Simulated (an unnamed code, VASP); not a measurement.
# Zn3CuS4 in VASP and in the unnamed code

File INCAR:

```
  PREC = Accurate
  ENCUT = 600
  EDIFF = 1E-7
  ISMEAR = 0
  SIGMA = 0.1
  LREAL = False
  LASPH = True
  NELM = 80
  ALGO = Normal
  ISIF = 3
  LWAVE = False
  LCHARG = False
  GGA = PE
  IBRION = 2
  NSW = 100
  EDIFFG = -0.01
```

File KPOINTS:

```
regular mesh
0
Gamma
  6 6 6
```

POSCAR

```
Zn3CuS4
1.0
    5.3736309223      0.0000000000      0.0000000000
    0.0000000000      5.3736309223      0.0000000000
    0.0000000000      0.0000000000      5.3736309223
Zn Cu S
3 1 4
Direct
    0.5000000000      0.5000000000      0.0000000000
    0.5000000000      0.0000000000      0.5000000000
    0.0000000000      0.5000000000      0.5000000000
    0.0000000000      0.0000000000      0.0000000000
    0.7538879471      0.7538879471      0.2461120529
    0.7538879471      0.2461120529      0.7538879471
    0.2461120529      0.7538879471      0.7538879471
    0.2461120529      0.2461120529      0.2461120529
```

Input for the unnamed code:

```yaml
crystal:
  lattice:
    - [5.3736309223, 0.0, 0.0]
    - [0.0, 5.3736309223, 0.0]
    - [0.0, 0.0, 5.3736309223]
  atoms:
    - { symbol: Zn, position: [0.5, 0.5, 0.0] }
    - { symbol: Zn, position: [0.5, 0.0, 0.5] }
    - { symbol: Zn, position: [0.0, 0.5, 0.5] }
    - { symbol: Cu, position: [0.0, 0.0, 0.0] }
    - { symbol: S, position: [0.7538879471, 0.7538879471, 0.2461120529] }
    - { symbol: S, position: [0.7538879471, 0.2461120529, 0.7538879471] }
    - { symbol: S, position: [0.2461120529, 0.7538879471, 0.7538879471] }
    - { symbol: S, position: [0.2461120529, 0.2461120529, 0.2461120529] }
basis:
  ecutwfc: 420
kpoints:
  mp_grid: { grid: [6, 6, 6] }
hamiltonian:
  xc: pbe
scf:
  occupations: { method: gaussian, width: 0.1 }
output:
  forces: true
  stress: true
  eigenvalues: true
relax:
  adjacent_minimum: "off"
  f_tol: 0.01
  max_steps: 80
  cell: { stress_tol: 0.05 }
```

Change from the starting cell: species swapped into the AlGa3N4 type (P-43m, No. 215).

Alike in both runs: task relaxation of cell and atoms; functional PBE; k mesh 6 × 6 × 6; occupations gaussian, width 0.1 eV; no spin polarisation.

```csv
,VASP,unnamed code
version,VASP 6.6.1,unnamed code
potentials or method,"VASP PAW PBE potentials, release 64 (Zn, Cu, S)","scalar-relativistic, plane waves, PAW"
plane-wave cutoff (eV),600,420
valence electrons in the cell,71,79
```

The unnamed code gave:

| Item | Value |
| --- | --- |
| gap on the k mesh at the Fermi level, each at its own relaxed structure (eV) | none |
| relaxed volume (Å³/atom) | 19.55 |
| relaxed length of the cell vector where the two differ most in proportion (Å) | 5.388 |

Task: What did VASP give for the same quantities?

Result: gap on the k mesh at the Fermi level, each at its own relaxed structure (eV): none; relaxed volume (Å³/atom): 19.60; relaxed length of the cell vector where the two differ most in proportion (Å): 5.392.

A gap of «none» marks a metal or a gap that the smearing closes. VASP's potentials hold 71 valence electrons a cell and the unnamed code's 79, so a difference there can come from the potentials and not from the codes.

Time and hardware:

- unnamed code: 46 s of wall time on 1 thread of an Intel Xeon Platinum 8375C (Ice Lake), started by `dft run input.yaml --threads 1 --pin off --max-ram 2560MiB --backend cpu --events-out ev --progress --plain --runs-dir out`.

Each run was timed once on a shared host, so it is rough. The unnamed code's time covers its whole relaxation, of 4 steps. The unnamed code was a development build. These times show the scale of the cost.
